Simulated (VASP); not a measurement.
# Se (P6/mmm) in VASP: a series of runs, part 2 of 2

VASP 6.6.1.

### Step 4. Single point, PBE

This run uses another cell than the first one, of 16.69 Å³/atom.

Input file INCAR:

```
SYSTEM = Se
PREC     = Accurate       ! precision mode
ENCUT    = 500            ! plane-wave cutoff, eV
EDIFF    = 1E-6           ! SCF threshold, eV
ISMEAR   = -1             ! smearing method
SIGMA    = 0.1            ! smearing width, eV
LREAL    = .FALSE.        ! projectors in reciprocal space
LASPH    = .TRUE.         ! aspherical terms in the spheres
NELM     = 120            ! most SCF steps
ALGO     = Normal         ! electronic algorithm
ISIF     = 2              ! what is computed and relaxed
LWAVE    = .FALSE.        ! write WAVECAR
LCHARG   = .FALSE.        ! write CHGCAR
GGA      = PE             ! functional
NBANDS   = 9              ! bands
GGA_COMPAT= .FALSE.
```

Input file KPOINTS:

```
regular mesh
0
G
  16 16 15
  0 0 0
```

Input file POSCAR:

```
Se
1.0
    2.7715710120     -0.0000000001      0.0000000000
   -1.3857855059      2.4002509048      0.0000000000
    0.0000000000      0.0000000000      2.5088412764
Se
1
Direct
    0.0000000000      0.0000000000      0.0000000000
```

Potentials or basis: VASP PAW PBE potentials, release 64 (Se).

Launch:

```console
$ cat potpaw_PBE.64/Se/POTCAR > POTCAR
$ mpirun -np 1 vasp_std > vasp.out
```

OUTCAR:

```text
SYSTEM = Se
   PREC = Accurate
   ENCUT = 500
   EDIFF = 1E-6
   ISMEAR = -1
   LREAL = .FALSE.
   LASPH = .TRUE.
   NELM = 120
   ISIF = 2
   GGA = PE

 ion  position               nearest neighbor table
   1  0.000  0.000  0.000-

  LATTYP: Found a hexagonal cell.
 ALAT       =     2.7715710120
 C/A-ratio  =     0.9052054829

  Lattice vectors:

 A1 = (   2.7715710120,  -0.0000000001,   0.0000000000)
 A2 = (  -1.3857855059,   2.4002509048,   0.0000000000)
 A3 = (   0.0000000000,   0.0000000000,   2.5088412764)

Analysis of symmetry for initial positions (statically):
=====================================================================
 Subroutine PRICEL returns:
 Original cell was already a primitive cell.

 Routine SETGRP: Setting up the symmetry group for a
 hexagonal supercell.

 Subroutine GETGRP returns: Found 24 space group operations
 (whereof 24 operations were pure point group operations)
 out of a pool of 24 trial point group operations.

The static configuration has the point symmetry D_6h.

Analysis of symmetry for dynamics (positions and initial velocities):
=====================================================================
 Subroutine PRICEL returns:
 Original cell was already a primitive cell.

 Routine SETGRP: Setting up the symmetry group for a
 hexagonal supercell.

 Subroutine GETGRP returns: Found 24 space group operations
 (whereof 24 operations were pure point group operations)
 out of a pool of 24 trial point group operations.

The dynamic configuration has the point symmetry D_6h.

 Subroutine INISYM returns: Found 24 space group operations
 (whereof 24 operations are pure point group operations),
 and found     1 'primitive' translations

----------------------------------------------------------------------------------------

                                     Primitive cell

  volume of cell :      16.6900

  direct lattice vectors                    reciprocal lattice vectors
     2.771571012 -0.000000000  0.000000000     0.360806198  0.208311556  0.000000000
[... 103 lines left out ...]
     AMIX     =   0.40;   BMIX     =  1.00
     AMIX_MAG =   1.60;   BMIX_MAG =  1.00
  volume/ion in A,a.u.               =      16.69       112.63
  Fermi-wavevector in a.u.,A,eV,Ry     =   1.164054  2.199744 18.436204  1.355023
  Thomas-Fermi vector in A             =   2.300597
   LORBIT       =      0    0 simple, 1 ext, 2 COOP (PROOUT), +10 PAW based schemes
   GGA     = PE    functional components
   LHFCALC =     F    Hartree Fock is set to
   AEXX    =    0.0000 exact exchange contribution
   IVDW    =     0    specifies the selected vdW correction
   LEPSILON=     F    determine dielectric tensor
   LRPA    =     F    only Hartree local field effects (RPA)
 non-spin polarized calculation
  energy-cutoff  :      500.00
  volume of cell :       16.69
 maximum number of plane-waves:       435
   NGX = 11   NGY = 11   NGZ =  9

 number of electron       6.0000001 magnetization

 Free energy of the ion-electron system (eV)
  ---------------------------------------------------
  ext. energy  EPLUGINS =         0.00000000
  ---------------------------------------------------
  free energy    TOTEN  =        -2.66838697 eV

  energy without entropy =       -2.65218071  energy(sigma->0) =       -2.66028384

 E-fermi :   8.5213     XC(G=0): -11.4227

 val. band max:        8.4858512056   @ k =   0.2500   0.1875   0.2000
 cond. band min:       8.5713429031   @ k =   0.4375   0.0625   0.2667
 fundamental gap:      0.0854916975
 Fermi energy:         8.5213204460

 k-point     1 :       0.0000    0.0000    0.0000
  band No.  band energies     occupation
      1     -10.2207      2.00000
      2      11.2343      0.00000
      3      11.2343      0.00000
      4      11.6214      0.00000
      5      16.4204      0.00000
      6      19.9220      0.00000
      7      20.2346      0.00000
      8      20.2346      0.00000
      9      23.7401      0.00000
[... 265 lines left out ...]
 k-point    24 :       0.2500    0.1875    0.0000
  band No.  band energies     occupation
      1      -7.2037      2.00000
      2       2.0285      2.00000
      3       5.2139      2.00000
      4      13.8589      0.00000
      5      19.2542      0.00000
      6      20.6795      0.00000
      7      23.5167      0.00000
      8      26.2161      0.00000
      9      28.8190      0.00000

 [... further k-points ...]
[... 5 lines left out ...]
  --------------------------------------------------------------------------------------
  -------------------------------------------------------------------------------------
  Total        3.5497797      3.5497797      3.5610031      0.0000000      0.0000000      0.0000000
  in kB      340.7659151    340.7659151    341.8433210      0.0000000      0.0000000      0.0000000
  external PRESSURE =     341.1250504 kB  Pullay stress =       0.0000000 kB

 VOLUME and BASIS-vectors are now :
 -----------------------------------------------------------------------------
  energy-cutoff  :      500.00
  volume of cell :       16.69
      direct lattice vectors                 reciprocal lattice vectors
     2.771571012 -0.000000000  0.000000000     0.360806198  0.208311556  0.000000000
    -1.385785506  2.400250905  0.000000000     0.000000000  0.416623111  0.000000000
     0.000000000  0.000000000  2.508841276     0.000000000  0.000000000  0.398590381

 POSITION                                       TOTAL-FORCE (eV/Angst)
 -----------------------------------------------------------------------------------
      0.00000      0.00000      0.00000         0.000000      0.000000      0.000000
 -----------------------------------------------------------------------------------
    total drift:                               -0.000000     -0.000000      0.000000

  FREE ENERGIE OF THE ION-ELECTRON SYSTEM (eV)
  ---------------------------------------------------
  free  energy   TOTEN  =        -2.6683869730 eV

  energy  without entropy=       -2.6521807088  energy(sigma->0) =       -2.66028384
```

OSZICAR:

```text
N       E                     dE             d eps       ncg     rms          rms(c)
DAV:   1     0.922833018624E+01    0.92283E+01   -0.29917E+03  4376   0.566E+02
DAV:   2    -0.245372695686E+01   -0.11682E+02   -0.11359E+02  5914   0.775E+01
DAV:   3    -0.266995118942E+01   -0.21622E+00   -0.21455E+00  5070   0.944E+00
DAV:   4    -0.267025433818E+01   -0.30315E-03   -0.30308E-03  5851   0.391E-01
DAV:   5    -0.267025451583E+01   -0.17764E-06   -0.17878E-06  5074   0.819E-03    0.603E+00
DAV:   6    -0.266858215890E+01    0.16724E-02   -0.15306E-03  5003   0.233E-01    0.364E+00
DAV:   7    -0.266838074532E+01    0.20141E-03   -0.28892E-03  4818   0.340E-01    0.432E-02
DAV:   8    -0.266838382248E+01   -0.30772E-05   -0.80201E-05  4921   0.600E-02    0.116E-02
DAV:   9    -0.266838674646E+01   -0.29240E-05   -0.50711E-06  5468   0.168E-02    0.416E-03
DAV:  10    -0.266838697303E+01   -0.22657E-06   -0.69009E-07  2915   0.549E-03
   1 F= -.26683870E+01 E0= -.26602838E+01  d E =-.162063E-01
```

Run time: 13 s. Hardware: 1 thread of Intel Xeon 8481C, shared host; peak memory 0.14 GiB.

Results:

```
Free energy            : -2.6684 eV
Pressure               : 34.1 GPa
Band gap on the k mesh : zero (bands 3 and 4 overlap by 9.14 eV)
```

Levels at points of the mesh, in eV from the Fermi level:
| k point | band 1 | band 2 | band 3 | band 4 | band 5 | band 6 | band 7 | band 8 |
| --- | --- | --- | --- | --- | --- | --- | --- | --- |
| (0.00, 0.00, 0.00) | -18.74 | 2.71 | 2.71 | 3.10 | 7.90 | 11.40 | 11.71 | 11.71 |
| (0.50, 0.00, 0.00) | -14.81 | -9.16 | -0.56 | 5.43 | 5.80 | 13.72 | 15.80 | 16.53 |

Caveat: the cell stands under pressure.

### Step 5. Single point, PBE

This run uses another cell than the first one, of 10.01 Å³/atom.

Input file INCAR:

```
SYSTEM = Se
  PREC = Accurate
  ENCUT = 500
  EDIFF = 1E-6
  ISMEAR = -1
  SIGMA = 0.1
  LREAL = .False.
  LASPH = .True.
  NELM = 120
  ALGO = Normal
  ISIF = 2
  LWAVE = .False.
  LCHARG = .True.
  GGA = PE
  LELF = .True.
  LVHAR = .True.
  NBANDS = 9
  GGA_COMPAT = .False.
```

Input file KPOINTS:

```
Automatic mesh
0
Gamma
  16 16 15
  0 0 0
```

Input file POSCAR:

```
Se
1.0
    2.3164480271      0.0000000000      0.0000000000
   -1.1582240136      2.0061028380      0.0000000000
    0.0000000000      0.0000000000      2.1549209141
Se
1
Direct
    0.0000000000      0.0000000000      0.0000000000
```

Launch:

```console
$ cat potpaw_PBE.64/Se/POTCAR > POTCAR
$ mpirun -np 1 vasp_std > vasp.out
```

It took 17 s on 1 thread of Intel Xeon (Emerald Rapids), shared host; peak memory 0.13 GiB.

Results (log left out):

| Property | Result |
| --- | --- |
| Free energy | 2.2757 eV |
| Pressure | 280.5 GPa |
| Band gap on the k mesh | zero (bands 3 and 4 overlap by 18.31 eV) |

Stress tensor (GPa, compression positive):
```
280.46   0.00   0.00
  0.00 280.46   0.00
  0.00   0.00 280.66
```

Levels at points of the mesh, in eV from the Fermi level:
| k point | band 1 | band 2 | band 3 | band 4 | band 5 | band 6 |
| --- | --- | --- | --- | --- | --- | --- |
| (0.00, 0.00, 0.00) | -26.42 | 4.02 | 6.45 | 6.45 | 7.19 | 12.97 |
| (0.50, 0.00, 0.00) | -18.17 | -15.72 | -0.44 | 4.67 | 10.59 | 17.28 |

Caveat: the cell stands under pressure.

### Step 6. Summary

```tsv
cell	gap on the mesh (eV)	pressure (GPa)
a = 3.132, b = 3.132, c = 2.619 Å, angles 90.0, 90.0, 120.0°, 1 atom	none	0.0
a = 2.227, b = 2.227, c = 2.072 Å, angles 90.0, 90.0, 120.0°, 1 atom	none	410.7
a = 2.772, b = 2.772, c = 2.509 Å, angles 90.0, 90.0, 120.0°, 1 atom	none	34.1
a = 2.316, b = 2.316, c = 2.155 Å, angles 90.0, 90.0, 120.0°, 1 atom	none	280.5
```

Alike in all rows: task single point; level PBE; potentials or basis VASP PAW PBE potentials, release 64 (Se); no spin polarisation; k mesh 16 × 16 × 15; cutoff (eV) 500; smearing fermi-dirac 0.1 eV.

Caveats: the cell stands under pressure (at least some runs).

Total energies depend on the potentials used, so only differences within one code and one set of settings carry meaning.

The gap in the log of VASP goes by the Fermi energy; the results here count the filled bands.